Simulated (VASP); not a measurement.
Set up this calculation in VASP 6.6.1, as the native input.

```yaml
Task: single point
Functional: PBE
Potentials_or_basis: VASP PAW PBE potentials, release 64 (Ni, O)
Cutoff: 600 eV
k_mesh: 11 × 11 × 11
Occupations: fermi-dirac, width 0.05 eV
Spin: collinear spin, ferromagnetic start
Starting_moments: "[2.5, 0.0] μB"
Dipole_correction: no
Further_INCAR_settings: ALGO = Normal; EDIFF = 1e-06; NBANDS = 19
```

The structure of NiO lies in POSCAR:

```
NiO
1.0
    2.5046153800      0.0000000000      0.0000000000
    0.0000000000      2.5046153800      0.0000000000
    0.0000000000      0.0000000000      2.5046153800
Ni O
1 1
Direct
    0.0000000000      0.0000000000      0.0000000000
    0.5000000000      0.5000000000      0.5000000000
```

These files were run (other wordings do the same):

INCAR

```
  ALGO = Normal
  EDIFF = 1E-6
  ENCUT = 600
  GGA = PE
  GGA_COMPAT = False
  ISIF = 2
  ISMEAR = -1
  ISPIN = 2
  LASPH = True
  LCHARG = True
  LELF = True
  LMAXMIX = 4
  LORBIT = 11
  LREAL = False
  LVHAR = True
  LWAVE = False
  MAGMOM = 2.5 0
  NBANDS = 19
  NELM = 200
  PREC = Accurate
  SIGMA = 0.05
```

KPOINTS

```
k-points
0
Gamma
  11 11 11
```

Potentials or basis: VASP PAW PBE potentials, release 64 (Ni, O).

Command:

```bash
$ cat potpaw_PBE.64/Ni/POTCAR potpaw_PBE.64/O/POTCAR > POTCAR
$ mpirun -np 1 vasp_std > vasp.out
```

Results of the run:

| Property | Result |
| --- | --- |
| Pressure | 25.0 GPa |
| Net moment | 0.75 μB per cell |
| Site moments | Ni +0.58; O +0.16 μB |
| Valence electrons inside the program's atomic spheres | Ni 9.17; O 4.92 |

Caveat: the cell stands under pressure; a cell with one magnetic atom can't hold antiferromagnetic order, which such compounds often take.

It took 44 s on 1 thread of Intel Xeon 8481C, with other jobs on the host, peak memory 0.15 GiB.
